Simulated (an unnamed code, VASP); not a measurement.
Two plane-wave programs on Ag

Contents of POSCAR:

```
Ag
1.0
   -1.6556540000      1.6556540000      1.6556540000
    1.6556540000     -1.6556540000      1.6556540000
    3.3113080000      3.3113080000      0.0000000000
Ag
2
Direct
   -0.0213543041      0.0213543041      0.0000000000
    0.5213543041      0.4786456959      0.5000000000
```

INCAR.step1

```
  PREC = Accurate
  ENCUT = 520
  ISMEAR = 0
  SIGMA = 0.15
  LREAL = F
  LASPH = T
  NELM = 100
  NBANDS = 18
  GGA = PE
  ALGO = Normal
  EDIFF = 1E-4
  LWAVE = T
  LCHARG = F
```

File INCAR.step2:

```
  PREC = Accurate
  ENCUT = 520
  EDIFF = 1E-6
  ISMEAR = 0
  SIGMA = 0.15
  LREAL = F
  LASPH = T
  NELM = 100
  ALGO = Normal
  ISIF = 2
  LWAVE = F
  LCHARG = T
  METAGGA = R2SCAN
  LMIXTAU = T
  LELF = T
  LVHAR = T
  NBANDS = 18
  ISTART = 1
```

Contents of KPOINTS:

```
Automatic mesh
0
Gamma
  18 18 10
```

Input for the unnamed code:

```yaml
crystal:
  lattice:
    - [-1.655654, 1.655654, 1.655654]
    - [1.655654, -1.655654, 1.655654]
    - [3.311308, 3.311308, 0.0]
  atoms:
    - { symbol: Ag, position: [-0.0213543041, 0.0213543041, 0.0] }
    - { symbol: Ag, position: [0.5213543041, 0.4786456959, 0.5] }
basis:
  ecutwfc: 500
kpoints:
  mp_grid: { grid: [18, 18, 10] }
hamiltonian:
  xc: r2scan
scf:
  occupations: { method: gaussian, width: 0.15 }
output:
  forces: true
  stress: true
  eigenvalues: true
```

Change from the starting cell: mode 1 (-25.7 1/cm) frozen in, largest displacement +0.100 Å.

Alike in both runs: task single point; functional r2SCAN; k mesh 18 × 18 × 10; occupations gaussian, width 0.15 eV; no spin polarisation.

```csv
,VASP,unnamed code
version,VASP 6.6.1,unnamed code
potentials or method,"VASP PAW PBE potentials, release 64 (Ag)","scalar-relativistic, plane waves, PAW"
plane-wave cutoff (eV),520,500
valence electrons in the cell,22,38
```

```csv
,VASP,unnamed code,unnamed code less VASP
gap on the k mesh at the Fermi level (eV),none,none,-
pressure (GPa),-3.6,-3.6,-0.08
"traceless stress, the component that is largest in VASP (GPa)",-0.36,-0.36,+0.001
rms of the force components (eV/Å),0.012,0.011,-0.0005
```

VASP's potentials were made for PBE, not for r2SCAN. Atom by atom the forces differ by 0.000 eV/Å (rms over components). A gap of «none» marks a metal or a gap that the smearing closes. VASP's potentials hold 22 valence electrons a cell and the unnamed code's 38, so a difference there can come from the potentials and not from the codes.

Cost of the runs:

|  | unnamed code | VASP |
| --- | --- | --- |
| wall time | 17 s | not given |
| run on | 2 threads | 1 core |
| processor | Arm Neoverse V2 | virtual AMD Turin |
| launch command | `dft run input.yaml --threads 2 --pin off --max-ram 5120MiB --backend cpu --events-out ev --progress --plain --runs-dir out` | `mpirun -np 1 vasp_std > vasp.out` |

Each run was timed once on a shared host, so it is rough. A time includes anything else that the run computed. The unnamed code was a development build.
